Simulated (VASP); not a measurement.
Write the native input for VASP 6.6.1 that does the following.

| Quantity | Value |
| --- | --- |
| Task | single point |
| Functional | PBE |
| Potentials or basis | VASP PAW PBE potentials, release 64 (Mn_pv, O) |
| Cutoff | 520 eV |
| k mesh | 23 × 23 × 23 |
| Occupations | fermi-dirac, width 0.0612256 eV |
| Spin | no spin polarisation |
| Dipole correction | no |
| Further INCAR settings | ALGO = Normal; EDIFF = 1e-06; NBANDS = 16 |

The structure of MnO (rock salt type) lies in POSCAR:

```
MnO
1.0
    0.0000000000      2.0794789095      2.0794789095
    2.0794789095      0.0000000000      2.0794789095
    2.0794789095      2.0794789095      0.0000000000
Mn O
1 1
Direct
    0.0000000000      0.0000000000      0.0000000000
    0.5000000000      0.5000000000      0.5000000000
```

These files were run (other wordings do the same):

INCAR

```
PREC = Accurate
ENCUT = 520
EDIFF = 1E-6
ISMEAR = -1
SIGMA = 0.06122561905347299
LREAL = F
LASPH = T
NELM = 100
ALGO = Normal
ISIF = 2
LWAVE = F
LCHARG = F
GGA = PE
NBANDS = 16
```

KPOINTS

```
regular mesh
0
Gamma
  23 23 23
```

Potentials or basis: VASP PAW PBE potentials, release 64 (Mn_pv, O).

The run is started by

```bash
$ cat potpaw_PBE.64/Mn_pv/POTCAR potpaw_PBE.64/O/POTCAR > POTCAR
$ mpirun -np 1 vasp_std > vasp.out
```

Results of the run:

* Pressure: -8.0 GPa
* Band gap on the k mesh: zero (an odd number of electrons rules out a gap without spin polarisation)

Caveat: the cell stands under tension; an odd number of electrons without spin polarisation forces a metal; a magnetic or distorted state may lie lower; the run has no spin polarisation; semilocal functionals often make such compounds metallic where correlation or magnetic order opens a gap, which also shifts bond lengths.

Run time: 2.7 min on 1 thread of Intel Xeon 8259CL, on a shared host, peak memory 0.23 GiB.
